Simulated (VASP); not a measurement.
Write the native input for VASP 6.6.1 that does the following.

```
Task                   : single point
Functional             : r2SCAN
Potentials or basis    : VASP PAW PBE potentials, release 64 (Pb_d)
Cutoff                 : 520 eV
k mesh                 : 7 × 7 × 10
Occupations            : fermi-dirac, width 0.1 eV
Spin                   : no spin polarisation
Dipole correction      : no
Further INCAR settings : ALGO = Normal; EDIFF = 1e-06; NBANDS = 28
```

The system is Pb.

```xyz
3
Lattice="5.7889 0.0000 0.0000 -2.8945 5.0134 0.0000 0.0000 0.0000 3.4935" Properties=species:S:1:pos:R:3 pbc="T T T"
Pb    2.8945    5.0134    0.0000
Pb    0.0000    3.3422    1.7468
Pb    2.8945    1.6711    1.7468
```

This isn't the form of Pb at room conditions, which is fcc.

The input as run:

POSCAR

```
Pb
1.0
    5.7889336023      0.0000000000      0.0000000000
   -2.8944668012      5.0133635604      0.0000000000
    0.0000000000      0.0000000000      3.4935229701
Pb
3
Direct
    1.0000000000      1.0000000000      0.0000000000
    0.3333333333      0.6666666667      0.5000000000
    0.6666666667      0.3333333333      0.5000000000
```

INCAR.step1

```
PREC = Accurate ; ENCUT = 520
ISMEAR = -1 ; SIGMA = 0.1
LREAL = F ; LASPH = T
NELM = 100 ; NBANDS = 28
GGA = PE ; ALGO = Normal
EDIFF = 1E-4 ; LWAVE = T
LCHARG = F
```

INCAR.step2

```
PREC = Accurate ; ENCUT = 520
EDIFF = 1E-6 ; ISMEAR = -1
SIGMA = 0.1 ; LREAL = F
LASPH = T ; NELM = 100
ALGO = Normal ; ISIF = 2
LWAVE = F ; LCHARG = F
METAGGA = R2SCAN ; LMIXTAU = T
NBANDS = 28 ; ISTART = 1
```

KPOINTS

```
Automatic mesh
0
Gamma
  7 7 10
```

Potentials or basis: VASP PAW PBE potentials, release 64 (Pb_d).

Launch:

```sh
$ cat potpaw_PBE.64/Pb_d/POTCAR > POTCAR
$ cp INCAR.step1 INCAR
$ mpirun -np 1 vasp_std > vasp.out
$ cp INCAR.step2 INCAR
$ mpirun -np 1 vasp_std > vasp.out
```

Results of the run:

The pressure is -2.7 GPa. The band gap on the k mesh is zero (bands 21 and 22 overlap by 3.61 eV).

Caveat: the PAW data sets were made with another functional, which shifts forces and pressure a little; spin-orbit coupling is left out, which moves the levels of the heavy elements.

It took 5.7 min on 1 thread of Intel(R) Xeon(R) Platinum 8488C (Sapphire Rapids), with other jobs on the host, peak memory 0.31 GiB.
